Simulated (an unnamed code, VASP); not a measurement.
# YRh in VASP and in the unnamed code

INCAR

```
PREC = Accurate
ENCUT = 520
EDIFF = 1E-8
ISMEAR = -1
SIGMA = 0.05
LREAL = F
LASPH = T
NELM = 100
ALGO = Normal
ISIF = 2
LWAVE = F
LCHARG = F
GGA = CA
LEFG = T
NBANDS = 20
```

Contents of KPOINTS:

```
regular mesh
0
Gamma
  12 12 12
```

The input POSCAR:

```
YRh
1.0
    3.3512210749      0.0000000000      0.0000000000
    0.0000000000      3.3512210749      0.0000000000
    0.0000000000      0.0000000000      3.3512210749
Y Rh
1 1
Direct
    0.5000000000      0.5000000000      0.5000000000
    0.0000000000      0.0000000000      0.0000000000
```

Input for the unnamed code:

```yaml
crystal:
  lattice:
    - [3.3512210749, 0.0, 0.0]
    - [0.0, 3.3512210749, 0.0]
    - [0.0, 0.0, 3.3512210749]
  atoms:
    - { symbol: "Y", position: [0.5, 0.5, 0.5] }
    - { symbol: Rh, position: [0.0, 0.0, 0.0] }
kpoints:
  mp_grid: { grid: [12, 12, 12] }
scf:
  occupations: { method: fermi_dirac, width: 0.05 }
hamiltonian:
  xc: lda
  pseudopotentials: { kind: paw }
output:
  forces: true
  stress: true
  eigenvalues: true
  efg: { contact_densities: true }
  populations: true
```

Alike in both runs: task electric field gradients; functional LDA; k mesh 12 × 12 × 12; occupations fermi-dirac, width 0.05 eV; no spin polarisation.

|  | VASP | unnamed code |
| --- | --- | --- |
| version | VASP 6.6.1 | unnamed code |
| potentials or method | VASP PAW LDA potentials, release 64 (Y_sv, Rh_pv) | PAW with the unnamed code's default frozen-core files, scalar-relativistic |
| plane-wave cutoff (eV) | 520 | 420 |
| valence electrons in the cell | 26 | 28 |

|  | VASP | unnamed code | unnamed code less VASP |
| --- | --- | --- | --- |
| pressure (GPa) | 0.1 | 0.0 | -0.13 |

LDA's correlation is that of Perdew and Zunger in VASP and of Perdew and Wang (1992) in the unnamed code. VASP's potentials hold 26 valence electrons a cell and the unnamed code's 28, so a difference there can come from the potentials and not from the codes.

Run times:

- unnamed code: 3.9 s of wall time on 1 thread of an Arm Neoverse V2, started by `dft run input.yaml --threads 1 --pin off --max-ram 2048MiB --backend cpu --events-out ev --progress --plain --runs-dir out`.

Each time is that of a single run on a host shared with other jobs, which can slow it. A time includes anything else that the run computed. The unnamed code was a development build.
